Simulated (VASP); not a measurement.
Wanted: the native input for a VASP 6.6.1 run.

* Task: single point
* Functional: revPBE
* Dispersion: D3(BJ)
* Potentials or basis: VASP PAW PBE potentials, release 64 (Ni, Si)
* Cutoff: 520 eV
* k mesh: 6 × 7 × 4
* Occupations: fermi-dirac, width 0.05 eV
* Spin: collinear spin, ferromagnetic start
* Starting moments: [1.0, 1.0, 1.0, 1.0, 1.0, 1.0, 1.0, 1.0, 0.0, 0.0, 0.0, 0.0] μB
* Dipole correction: no
* Further INCAR settings: ALGO = Normal; EDIFF = 1e-06; NBANDS = 64

The structure of SiNi2 lies in POSCAR:

```
SiNi2
1.0
    4.8604228724      0.0000000000      0.0000000000
    0.0000000000      3.6885336423      0.0000000000
    0.0000000000      0.0000000000      6.9734985969
Ni Si
8 4
Direct
    0.3280786217      0.7500000000      0.9394308391
    0.6719213783      0.2500000000      0.0605691609
    0.1719213783      0.2500000000      0.4394308391
    0.8280786217      0.7500000000      0.5605691609
    0.4561790769      0.7500000000      0.2905899283
    0.5438209231      0.2500000000      0.7094100717
    0.0438209231      0.2500000000      0.7905899283
    0.9561790769      0.7500000000      0.2094100717
    0.7955549483      0.7500000000      0.8875872042
    0.2044450517      0.2500000000      0.1124127958
    0.7044450517      0.2500000000      0.3875872042
    0.2955549483      0.7500000000      0.6124127958
```

These files were run (other wordings do the same):

INCAR

```
  ALGO = Normal
  EDIFF = 1E-6
  ENCUT = 520
  GGA = RE
  ISIF = 2
  ISMEAR = -1
  ISPIN = 2
  IVDW = 12
  KPAR = 4
  LASPH = T
  LCHARG = T
  LMAXMIX = 4
  LORBIT = 11
  LREAL = F
  LVHAR = T
  LWAVE = F
  MAGMOM = 1 1 1 1 1 1 1 1 0 0 0 0
  NBANDS = 64
  NELM = 150
  PREC = Accurate
  SIGMA = 0.05
```

KPOINTS

```
k-points
0
Gamma
  6 7 4
```

Potentials or basis: VASP PAW PBE potentials, release 64 (Ni, Si).

Run with:

```console
$ cat potpaw_PBE.64/Ni/POTCAR potpaw_PBE.64/Si/POTCAR > POTCAR
$ mpirun -np 4 vasp_std > vasp.out
```

Results of the run:

```yaml
Pressure: -0.1 GPa
Largest_force: 0.013 eV/Å
Band_gap_on_the_k_mesh: zero (filled and empty bands overlap)
Net_moment: 0.00 μB per cell
Valence_electrons_inside_the_program's_atomic_spheres: Ni 9.64, 9.56 (each value once); Si 1.65
Dispersion_energy_per_atom: -1.010 eV
```

Caveat: the dispersion term is far too large for a dense solid, which distorts pressure and volume; the moments typed at the start vanished in this run; the PAW data sets were made with another functional, which shifts forces and pressure a little.

It took 4.2 min on 4 MPI ranks on Intel(R) Xeon(R) Platinum 8559C (Emerald Rapids) (shared host), peak memory 0.62 GiB a rank.
